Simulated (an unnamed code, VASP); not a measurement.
# One calculation of Zn, two programs

```
CELL_PARAMETERS angstrom
2.54893 0.00000 0.00000
-1.27447 2.20744 0.00000
0.00000 0.00000 4.86216
ATOMIC_POSITIONS crystal
Zn 0.33333 0.66667 0.25000
Zn 0.66667 0.33333 0.75000
```

Alike in both runs: functional LDA; k mesh 15 × 15 × 8; occupations gaussian, width 0.1 eV; no spin polarisation.

The unnamed code relaxed the structure, and its values are those at the end. VASP's run is a single point on that final structure, the one shown.

```csv
,VASP,unnamed code
version,VASP 6.6.1,unnamed code
potentials or method,"VASP PAW LDA potentials, release 64 (Zn), cutoff 520 eV","scalar-relativistic, plane waves, PAW"
valence electrons in the cell,24,24
```

|  | VASP | unnamed code | unnamed code less VASP |
| --- | --- | --- | --- |
| gap on the k mesh at the Fermi level (eV) | none | none | - |
| pressure (GPa) | 0.8 | 0.0 | -0.75 |

LDA's correlation is that of Perdew and Zunger in VASP and of Perdew and Wang (1992) in the unnamed code. A gap of «none» marks a metal or a gap that the smearing closes.

How long it took:

|  | unnamed code | VASP |
| --- | --- | --- |
| wall time | 7.6 s | not given |
| run on | 4 threads | 1 core |
| processor | Intel Xeon Platinum 8375C (Ice Lake) | Intel Xeon 6975P-C (Granite Rapids) |
| launch command | `dft run input.yaml --threads 4 --pin off --max-ram 10240MiB --backend cpu --events-out ev --progress --plain --runs-dir out` | `mpirun -np 1 vasp_std > vasp.out` |

Each time is that of a single run on a host shared with other jobs, which can slow it. The unnamed code's time covers its whole relaxation, of 6 steps. The unnamed code was a development build.
